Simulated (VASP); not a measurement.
# FeGe (P2_13) in VASP: relaxation of the atoms with PBE

Aim: the relaxation of the atoms of FeGe with PBE.

Everything below comes from runs of VASP 6.6.1. Logs are shortened: lines on timing, memory, paths and dates and some standing lists are left out, and cuts for length are marked.

## 1. The cell of the first run

Symmetry: P2_13, No. 198, cubic system. The conventional cell has a = 4.344 Å, b = 4.344 Å, c = 4.344 Å, α = 90.00°, β = 90.00°, γ = 90.00°. Within 2.9 Å of Fe (site symmetry 3) lie 7 Ge at 2.21 to 2.44 Å and 6 Fe at 2.66 Å. Within 2.9 Å of Ge (site symmetry 3) lie 7 Fe at 2.21 to 2.44 Å and 6 Ge at 2.69 Å.

## 2. Relaxation of the atoms, PBE, collinear spin, ferromagnetic start (10.25 Å³/atom)

Input file INCAR:

```
ALGO     = Normal         # electronic algorithm
EDIFF    = 1E-6           # SCF threshold, eV
EDIFFG   = -0.005         # ionic threshold
ENCUT    = 520            # plane-wave cutoff, eV
GGA      = PE             # functional
IBRION   = 2              # ionic algorithm
ISIF     = 2              # what is computed and relaxed
ISMEAR   = 0              # smearing method
ISPIN    = 2              # spin polarisation
KPAR     = 8            
LASPH    = True           # aspherical terms in the spheres
LCHARG   = False          # write CHGCAR
LMAXMIX  = 4              # l up to which the mixer works
LORBIT   = 11             # projections on sites
LREAL    = False          # projectors in reciprocal space
LWAVE    = False          # write WAVECAR
MAGMOM   = 1.2 1.2 1.2 1.2 0 0 0 0 # initial moments
NELM     = 150            # most SCF steps
NSW      = 45             # ionic steps
PREC     = Accurate       # precision mode
SIGMA    = 0.03           # smearing width, eV
```

Input file KPOINTS:

```
k-points
0
Gamma
  10 10 10
```

Input file POSCAR:

```
FeGe
1.0
    4.3443754520      0.0000000000      0.0000000000
    0.0000000000      4.3443754520      0.0000000000
    0.0000000000      0.0000000000      4.3443754520
Fe Ge
4 4
Direct
    0.1352200000      0.1352200000      0.1352200000
    0.3647800000      0.8647800000      0.6352200000
    0.6352200000      0.3647800000      0.8647800000
    0.8647800000      0.6352200000      0.3647800000
    0.8418600000      0.8418600000      0.8418600000
    0.6581400000      0.1581400000      0.3418600000
    0.3418600000      0.6581400000      0.1581400000
    0.1581400000      0.3418600000      0.6581400000
```

Potentials or basis: VASP PAW PBE potentials, release 64 (Fe, Ge_d).

On the command line:

```bash
> cat potpaw_PBE.64/Fe/POTCAR potpaw_PBE.64/Ge_d/POTCAR > POTCAR
> mpirun -np 8 vasp_std > vasp.out
```

OUTCAR:

```text
EDIFF = 1E-6
   EDIFFG = -0.005
   ENCUT = 520
   GGA = PE
   IBRION = 2
   ISIF = 2
   ISMEAR = 0
   ISPIN = 2
   LASPH = True
   LORBIT = 11
   LREAL = False
   NELM = 150
   NSW = 45
   PREC = Accurate

 ion  position               nearest neighbor table
   1  0.135  0.135  0.135-   5 2.21   6 2.26   7 2.26   8 2.26   7 2.44   8 2.44   6 2.44   3 2.66
                             4 2.66   2 2.66   2 2.66   4 2.66   3 2.66
   2  0.365  0.865  0.635-   6 2.21   5 2.26   7 2.26   8 2.26   7 2.44   8 2.44   5 2.44   1 2.66
                             1 2.66   3 2.66   3 2.66   4 2.66   4 2.66
   3  0.635  0.365  0.865-   7 2.21   6 2.26   5 2.26   8 2.26   8 2.44   6 2.44   5 2.44   1 2.66
                             4 2.66   2 2.66   2 2.66   4 2.66   1 2.66
   4  0.865  0.635  0.365-   8 2.21   6 2.26   7 2.26   5 2.26   6 2.44   5 2.44   7 2.44   1 2.66
                             3 2.66   2 2.66   1 2.66   2 2.66   3 2.66
   5  0.842  0.842  0.842-   1 2.21   2 2.26   3 2.26   4 2.26   3 2.44   4 2.44   2 2.44   6 2.69
                             6 2.69   8 2.69   7 2.69   8 2.69   7 2.69
   6  0.658  0.158  0.342-   2 2.21   1 2.26   3 2.26   4 2.26   3 2.44   4 2.44   1 2.44   5 2.69
                             5 2.69   8 2.69   7 2.69   7 2.69   8 2.69
   7  0.342  0.658  0.158-   3 2.21   2 2.26   1 2.26   4 2.26   4 2.44   2 2.44   1 2.44   8 2.69
                             8 2.69   5 2.69   6 2.69   6 2.69   5 2.69
   8  0.158  0.342  0.658-   4 2.21   2 2.26   3 2.26   1 2.26   2 2.44   1 2.44   3 2.44   7 2.69
                             7 2.69   5 2.69   5 2.69   6 2.69   6 2.69

  LATTYP: Found a simple cubic cell.
 ALAT       =     4.3443754520

  Lattice vectors:

 A1 = (   4.3443754520,   0.0000000000,   0.0000000000)
 A2 = (   0.0000000000,   4.3443754520,   0.0000000000)
 A3 = (   0.0000000000,   0.0000000000,   4.3443754520)

Analysis of symmetry for initial positions (statically):
=====================================================================
 Subroutine PRICEL returns:
 Original cell was already a primitive cell.

 Routine SETGRP: Setting up the symmetry group for a
 simple cubic supercell.

 Subroutine GETGRP returns: Found 12 space group operations
 (whereof  3 operations were pure point group operations)
 out of a pool of 48 trial point group operations.

The static configuration has the point symmetry C_3 .
 The point group associated with its full space group is T   .

Analysis of symmetry for dynamics (positions and initial velocities):
=====================================================================
 Subroutine PRICEL returns:
 Original cell was already a primitive cell.

 Routine SETGRP: Setting up the symmetry group for a
 simple cubic supercell.

 Subroutine GETGRP returns: Found 12 space group operations
 (whereof  3 operations were pure point group operations)
 out of a pool of 48 trial point group operations.

[... 158 lines left out ...]
   LRPA    =     F    only Hartree local field effects (RPA)
 conjugate gradient relaxation of ions
 spin polarized calculation
 Gauss-broadening in eV      SIGMA  =   0.03
  energy-cutoff  :      520.00
  volume of cell :       81.99
 maximum number of plane-waves:      2272
   NGX = 17   NGY = 17   NGZ = 17

--------------------------------------- Ionic step        1  -------------------------------------------

 number of electron      87.9999961 magnetization      -0.0048727

 number of electron      87.9999961 magnetization       0.0026598

 Free energy of the ion-electron system (eV)
  ---------------------------------------------------
  ext. energy  EPLUGINS =         0.00000000
  ---------------------------------------------------
  free energy    TOTEN  =       -48.90407567 eV

  energy without entropy =      -48.90402240  energy(sigma->0) =      -48.90404903

------------------------ aborting loop because EDIFF is reached ----------------------------------------

  FORCE on cell =-STRESS in cart. coord.  units (eV):
  Direction    XX          YY          ZZ          XY          YZ          ZX
  --------------------------------------------------------------------------------------
  -------------------------------------------------------------------------------------
  Total       30.0359912     30.0359912     30.0359912      0.0000000      0.0000000      0.0000000
  in kB      586.9086323    586.9086323    586.9086323      0.0000000      0.0000000      0.0000000
  external PRESSURE =     586.9086323 kB  Pullay stress =       0.0000000 kB
[... 245 lines left out ...]
--------------------------------------- Ionic step        7  -------------------------------------------

 number of electron      87.9999911 magnetization       0.0000000

 Free energy of the ion-electron system (eV)
  ---------------------------------------------------
  ext. energy  EPLUGINS =         0.00000000
  ---------------------------------------------------
  free energy    TOTEN  =       -48.99379452 eV

  energy without entropy =      -48.99367984  energy(sigma->0) =      -48.99373718

 E-fermi :  10.8835     XC(G=0): -14.2165

 val. band max:       10.8325936824   @ k =  -0.1000   0.5000   0.0000
 cond. band min:      10.9270787848   @ k =   0.4000   0.2000   0.0000
 fundamental gap:      0.0944851024
 Fermi energy:        10.8834590277

 spin component 1

 k-point     1 :       0.0000    0.0000    0.0000
  band No.  band energies     occupation
      1     -13.9857      1.00000
      2     -13.9857      1.00000
      3     -13.9857      1.00000
      4     -13.9278      1.00000
      5     -13.9278      1.00000
      6     -13.9278      1.00000
[... 1357 lines left out ...]
     53      15.5886      0.00000
     54      16.1920      0.00000

 [... further k-points ...]

 spin component 2

 k-point     1 :       0.0000    0.0000    0.0000
  band No.  band energies     occupation
      1     -13.9857      1.00000
      2     -13.9857      1.00000
      3     -13.9857      1.00000
      4     -13.9278      1.00000
      5     -13.9278      1.00000
      6     -13.9278      1.00000
[... 1394 lines left out ...]
  FREE ENERGIE OF THE ION-ELECTRON SYSTEM (eV)
  ---------------------------------------------------
  free  energy   TOTEN  =       -48.9937945247 eV

  energy  without entropy=      -48.9936798372  energy(sigma->0) =      -48.99373718

 reached required accuracy - stopping structural energy minimisation

 total charge

# of ion       s       p       d       tot
------------------------------------------
    1        0.466   0.715   6.742   7.922
    2        0.466   0.715   6.742   7.922
    3        0.466   0.715   6.742   7.922
    4        0.466   0.715   6.742   7.922
    5        1.121   1.477  10.241  12.840
    6        1.121   1.477  10.241  12.840
    7        1.121   1.477  10.241  12.840
    8        1.121   1.477  10.241  12.840
--------------------------------------------------
tot          6.347   8.768  67.933  83.048

 magnetization (x)

# of ion       s       p       d       tot
------------------------------------------
    1        0.000  -0.000  -0.000  -0.000
    2        0.000  -0.000  -0.000  -0.000
    3        0.000  -0.000  -0.000  -0.000
    4        0.000  -0.000  -0.000  -0.000
    5       -0.000   0.000  -0.000   0.000
    6       -0.000   0.000  -0.000   0.000
    7       -0.000   0.000  -0.000   0.000
    8       -0.000   0.000  -0.000   0.000
--------------------------------------------------
tot          0.000   0.000  -0.000  -0.000
```

CONTCAR:

```text
FeGe
   1.00000000000000
     4.3443754520000004    0.0000000000000000    0.0000000000000000
     0.0000000000000000    4.3443754520000004    0.0000000000000000
     0.0000000000000000    0.0000000000000000    4.3443754520000004
  Fe              Ge
     4     4
Direct
     0.1415700559668720    0.1415700559668720    0.1415700559668720
     0.3584299440331280    0.8584299440331282    0.6415700559668718
     0.6415700559668718    0.3584299440331280    0.8584299440331282
     0.8584299440331282    0.6415700559668718    0.3584299440331280
     0.8415916102156735    0.8415916102156735    0.8415916102156735
     0.6584083897843265    0.1584083897843264    0.3415916102156735
     0.3415916102156735    0.6584083897843265    0.1584083897843264
     0.1584083897843264    0.3415916102156735    0.6584083897843265

  0.00000000E+00  0.00000000E+00  0.00000000E+00
  0.00000000E+00  0.00000000E+00  0.00000000E+00
  0.00000000E+00  0.00000000E+00  0.00000000E+00
  0.00000000E+00  0.00000000E+00  0.00000000E+00
  0.00000000E+00  0.00000000E+00  0.00000000E+00
  0.00000000E+00  0.00000000E+00  0.00000000E+00
  0.00000000E+00  0.00000000E+00  0.00000000E+00
  0.00000000E+00  0.00000000E+00  0.00000000E+00
```

Run time: 3.1 min. Hardware: 8 MPI ranks of Intel Xeon 6975P-C (Granite Rapids), shared host; peak memory 0.58 GiB.

What came out:

- Free energy: -48.9938 eV
- Energy gained by relaxing: 11.2 meV/atom
- Ionic steps: 7
- Pressure after relaxing: 56.8 GPa
- Band gap on the k mesh: 0.09 eV (least direct gap 0.14 eV)
- Net moment: 0.00 μB per cell
- Valence electrons inside the program's atomic spheres: Fe 7.92; Ge 12.84

Step by step:
```
step  energy change (eV)  largest force (eV/Å)  pressure (GPa)
   1              0.0000                0.9506           58.69
   2             -0.0880                0.1387           56.92
   3             -0.0880                0.1406           56.90
   4             -0.0897                0.0131           56.70
   5             -0.0897                0.0069           56.75
   6             -0.0897                0.0073           56.75
   7             -0.0897                0.0014           56.76
```

Final structure:
```
CELL_PARAMETERS angstrom
4.34438 0.00000 0.00000
0.00000 4.34438 0.00000
0.00000 0.00000 4.34438
ATOMIC_POSITIONS crystal
Fe 0.14157 0.14157 0.14157
Fe 0.35843 0.85843 0.64157
Fe 0.64157 0.35843 0.85843
Fe 0.85843 0.64157 0.35843
Ge 0.84159 0.84159 0.84159
Ge 0.65841 0.15841 0.34159
Ge 0.34159 0.65841 0.15841
Ge 0.15841 0.34159 0.65841
```

Caveat: the moments typed at the start vanished in this run. A k mesh can miss the band edges.
